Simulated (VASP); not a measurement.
The system is Cu.

```
CELL_PARAMETERS angstrom
0.00000 1.81487 1.81487
1.81487 0.00000 1.81487
1.81487 1.81487 0.00000
ATOMIC_POSITIONS crystal
Cu 0.00000 0.00000 0.00000
```

```yaml
Program: VASP 6.6.1
Task: relaxation of cell and atoms
Functional: LDA
Potentials_or_basis: VASP PAW LDA potentials, release 64 (Cu)
Cutoff: 600 eV
k_mesh: 20 × 20 × 20
Occupations: gaussian, width 0.1 eV
Spin: no spin polarisation
```

At the start: pressure -13.1 GPa; volume 11.96 Å³/atom.

Problem. Where does the relaxation end?

Solution. Over 3 steps the energy falls by 45.6 meV/atom and the volume is 10.94 Å³/atom (-8.5 %); space group Fm-3m (No. 225, to 0.1 Å) before and after.

The path:
```csv
step,energy change (eV),largest force (eV/Å),pressure (GPa),volume (Å³)
1,0.0000,0.0000,-13.10,11.96
2,-0.0248,0.0000,11.85,10.34
3,-0.0456,0.0000,-0.07,10.94
```

Final structure:
```
Cu
1.0
     0.00000    1.76205    1.76205
     1.76205    0.00000    1.76205
     1.76205    1.76205    0.00000
Cu
1
Cartesian
  0.0000 0.0000 0.0000
```

The LDA cell relaxation behind this took 50 s of wall time on one MPI rank of Intel Xeon 8481C. Launch command: `mpirun -np 1 vasp_std > vasp.out`. The host was shared, so the time is rough.
